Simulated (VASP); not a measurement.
Wanted: the native input for a VASP 6.6.1 run.

```yaml
Task: electric field gradients
Functional: r2SCAN
Potentials_or_basis: VASP PAW PBE potentials, release 64 (Yb)
Cutoff: 520 eV
k_mesh: 13 × 13 × 13
Occupations: fermi-dirac, width 0.05 eV
Spin: no spin polarisation
Dipole_correction: no
Further_INCAR_settings: ALGO = Normal; EDIFF = 1e-08; NBANDS = 18
```

Crystal: Yb.

```
Yb
1.0
     0.00000    2.61128    2.61128
     2.61128    0.00000    2.61128
     2.61128    2.61128    0.00000
Yb
1
Direct
  0.00000 0.00000 0.00000
```

These files were run (other wordings do the same):

POSCAR

```
Yb
1.0
    0.0000000000      2.6112793414      2.6112793414
    2.6112793414      0.0000000000      2.6112793414
    2.6112793414      2.6112793414      0.0000000000
Yb
1
Direct
    0.0000000000      0.0000000000      0.0000000000
```

INCAR.step1

```
PREC = Accurate
ENCUT = 520
ISMEAR = -1
SIGMA = 0.05
LREAL = F
LASPH = T
NELM = 80
NBANDS = 18
GGA = PE
ALGO = Normal
EDIFF = 1E-4
LWAVE = T
LCHARG = F
```

INCAR.step2

```
PREC = Accurate
ENCUT = 520
EDIFF = 1E-8
ISMEAR = -1
SIGMA = 0.05
LREAL = F
LASPH = T
NELM = 80
ALGO = Normal
ISIF = 2
LWAVE = F
LCHARG = F
METAGGA = R2SCAN
LMIXTAU = T
LEFG = T
NBANDS = 18
ISTART = 1
```

KPOINTS

```
Automatic mesh
0
Gamma
  13 13 13
```

Potentials or basis: VASP PAW PBE potentials, release 64 (Yb).

Command:

```sh
$ cat potpaw_PBE.64/Yb/POTCAR > POTCAR
$ cp INCAR.step1 INCAR
$ mpirun -np 1 vasp_std > vasp.out
$ cp INCAR.step2 INCAR
$ mpirun -np 1 vasp_std > vasp.out
```

It gave:

* Pressure: -0.5 GPa
* Largest electric field gradient by atom: under 0.05 V/Å² on every atom

Caveat: the PAW data sets were made with another functional, which shifts forces and pressure a little.

It took 6.4 min on 1 thread of Intel(R) Xeon(R) Platinum 8488C (Sapphire Rapids), on a shared host, peak memory 0.22 GiB.
